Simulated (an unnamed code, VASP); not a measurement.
**CdMo2 in VASP and in the unnamed code**

```
Cd Mo
1.0
     1.52320    0.87942    6.85764
    -1.52320    0.87942    6.85764
     0.00000   -1.75885    6.85764
Cd Mo
1 2
Direct
  0.00000 0.00000 0.00000
  0.79037 0.79037 0.79037
  0.20963 0.20963 0.20963
```

Alike in both runs: functional PBE; k mesh 6 × 6 × 6; occupations gaussian, width 0.1 eV; no spin polarisation.

The unnamed code relaxed the structure, and its values are those at the end. VASP's run is a single point on that final structure, the one shown.

|  | VASP | unnamed code |
| --- | --- | --- |
| version | VASP 6.6.1 | unnamed code |
| potentials or method | VASP PAW PBE potentials, release 64 (Cd, Mo_sv) | scalar-relativistic, plane waves, PAW |
| plane-wave cutoff (eV) | 520 | 420 |
| valence electrons in the cell | 40 | 48 |

```csv
,VASP,unnamed code,unnamed code less VASP
gap on the k mesh at the Fermi level (eV),none,none,-
pressure (GPa),0.6,0.0,-0.61
rms of the force components (eV/Å),0.023,0.001,-0.0219
```

A gap of «none» marks a metal or a gap that the smearing closes. VASP's potentials hold 40 valence electrons a cell and the unnamed code's 48, so a difference there can come from the potentials and not from the codes.

The k mesh is coarse, so the values compare programs but aren't converged.

Time and hardware:

- unnamed code: 40 s of wall time on 1 thread of an Arm Neoverse V2, started by `dft run input.yaml --threads 1 --pin off --max-ram 2560MiB --backend cpu --events-out ev --progress --plain --runs-dir out`.

Each run was timed once on a host shared with other jobs, which can slow it. The unnamed code's time covers its whole relaxation, of 18 steps. The unnamed code was a development build. These times show the scale of the cost.
